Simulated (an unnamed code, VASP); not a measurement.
One calculation of Zn36H4CO37, two programs

```
Zn O C H
1.0
     9.75000    0.00000    0.00000
     0.00000   10.41400    0.00000
     0.00000    0.00000   22.06736
Zn O C H
36 37 1 4
Direct
  0.16667 0.00000 0.11329
  0.00000 0.25000 0.15580
  0.99897 0.00155 0.24267
  0.16622 0.25407 0.28208
  0.15999 0.00217 0.37134
  0.00008 0.27095 0.39838
  0.16667 0.50000 0.11329
  0.00000 0.75000 0.15580
  0.99953 0.50421 0.24259
  0.16919 0.75297 0.28412
  0.16442 0.50479 0.37303
  0.00286 0.76934 0.40070
  0.50000 0.00000 0.11329
  0.33333 0.25000 0.15580
  0.33334 0.00312 0.24194
  0.50046 0.25404 0.28206
  0.50675 0.00208 0.37125
  0.33336 0.27569 0.39758
  0.50000 0.50000 0.11329
  0.33333 0.75000 0.15580
  0.33334 0.50301 0.24258
  0.49755 0.75292 0.28408
  0.50229 0.50485 0.37306
  0.33329 0.73489 0.41921
  0.83333 0.00000 0.11329
  0.66667 0.25000 0.15580
  0.66777 0.00156 0.24266
  0.83336 0.25432 0.28246
  0.83338 0.00108 0.37546
  0.66659 0.27079 0.39833
  0.83333 0.50000 0.11329
  0.66667 0.75000 0.15580
  0.66714 0.50418 0.24258
  0.83329 0.75293 0.28369
  0.83327 0.50412 0.37491
  0.66349 0.76945 0.40085
  0.16667 0.18850 0.11329
  0.00000 0.43850 0.15580
  0.99972 0.19126 0.24296
  0.16625 0.44349 0.28420
  0.16786 0.19225 0.37043
  0.00030 0.44660 0.41314
  0.16667 0.68850 0.11329
  0.00000 0.93850 0.15580
  0.00065 0.69367 0.24343
  0.16741 0.94408 0.28455
  0.16902 0.69475 0.37027
  0.00056 0.94654 0.41446
  0.50000 0.18850 0.11329
  0.33333 0.43850 0.15580
  0.33332 0.19229 0.24294
  0.50042 0.44347 0.28419
  0.49878 0.19215 0.37037
  0.33329 0.45138 0.41196
  0.50000 0.68850 0.11329
  0.33333 0.93850 0.15580
  0.33333 0.69216 0.24238
  0.49930 0.94402 0.28450
  0.49774 0.69475 0.37016
  0.33342 0.94492 0.40990
  0.83333 0.18850 0.11329
  0.66667 0.43850 0.15580
  0.66699 0.19126 0.24295
  0.83334 0.44428 0.28498
  0.83340 0.19163 0.37029
  0.66640 0.44641 0.41317
  0.83333 0.68850 0.11329
  0.66667 0.93850 0.15580
  0.66606 0.69363 0.24339
  0.83336 0.94335 0.28561
  0.83318 0.69451 0.37206
  0.66615 0.94668 0.41445
  0.33581 0.77598 0.50118
  0.33667 0.68578 0.54881
  0.33889 0.73760 0.59249
  0.24471 0.62345 0.54881
  0.42724 0.62180 0.54744
  0.33384 0.94443 0.45439
```

Alike in both runs: task single point; functional PBEsol; k mesh 1 × 1 × 1; occupations gaussian, width 0.03 eV; no spin polarisation.

```csv
,VASP,unnamed code
version,VASP 6.6.1,unnamed code
potentials or method,"VASP PAW PBE potentials, release 64 (Zn, O, C, H)","scalar-relativistic, plane waves, PAW"
plane-wave cutoff (eV),520,420
valence electrons in the cell,662,662
```

The unnamed code gave:

```
rms of the force components (eV/Å) : 0.382
```

Problem. Estimate VASP's values.

Solution. rms of the force components (eV/Å): 0.371.

VASP's potentials were made for PBE, not for PBEsol. With one functional, cell and mesh, what is left measures potentials, basis and numerics.

The k mesh is coarse, so the values compare programs but aren't converged.

Cost of the runs:

- unnamed code: 10 s of wall time on 8 threads of an Intel Xeon Platinum 8559C (Emerald Rapids), started by `dft run input.yaml --threads 8 --pin off --max-ram 15360MiB --backend cpu --events-out ev --progress --plain --runs-dir out`.

Each run was timed once on a shared host, so it is rough. A time includes anything else that the run computed. The unnamed code was a development build. These times show the scale of the cost.
